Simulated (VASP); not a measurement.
Write the native input for VASP 6.6.1 that does the following.

- Task: single point
- Functional: PBE
- Potentials or basis: VASP PAW PBE potentials, release 64 (Pa, Te)
- Cutoff: 520 eV
- k mesh: 10 × 10 × 10
- Occupations: gaussian, width 0.05 eV
- Spin: collinear spin
- Starting moments: [0.71, 0.0] μB
- Dipole correction: no
- Further INCAR settings: ALGO = Normal; EDIFF = 1e-07; NBANDS = 20

The structure of PaTe lies in POSCAR:

```
PaTe
1.0
    0.0000000000      3.0711137208      3.0711137208
    3.0711137208      0.0000000000      3.0711137208
    3.0711137208      3.0711137208      0.0000000000
Pa Te
1 1
Direct
    0.5000000000      0.5000000000      0.5000000000
    0.0000000000      0.0000000000      0.0000000000
```

These files were run (other wordings do the same):

INCAR

```
PREC = Accurate ; ENCUT = 520
EDIFF = 1E-7 ; ISMEAR = 0
SIGMA = 0.05 ; LREAL = F
LASPH = T ; NELM = 150
ALGO = Normal ; ISIF = 2
LWAVE = F ; LCHARG = T
ISPIN = 2 ; MAGMOM = 0.71 0
LORBIT = 11 ; LMAXMIX = 6
GGA = PE ; LELF = T
LVHAR = T ; NBANDS = 20
```

KPOINTS

```
regular mesh
0
Gamma
  10 10 10
```

Potentials or basis: VASP PAW PBE potentials, release 64 (Pa, Te).

Command:

```sh
$ cat potpaw_PBE.64/Pa/POTCAR potpaw_PBE.64/Te/POTCAR > POTCAR
$ mpirun -np 1 vasp_std > vasp.out
```

It gave:

```yaml
Pressure: -0.1 GPa
Net_moment: 0.85 μB per cell
Site_moments: Pa +0.71; Te -0.02 μB
Valence_electrons_inside_the_program's_atomic_spheres: Pa 10.56; Te 3.54
```

Wall time 49 s on 1 thread of Intel(R) Xeon(R) 6975P-C (Granite Rapids) (shared host), peak memory 0.27 GiB.
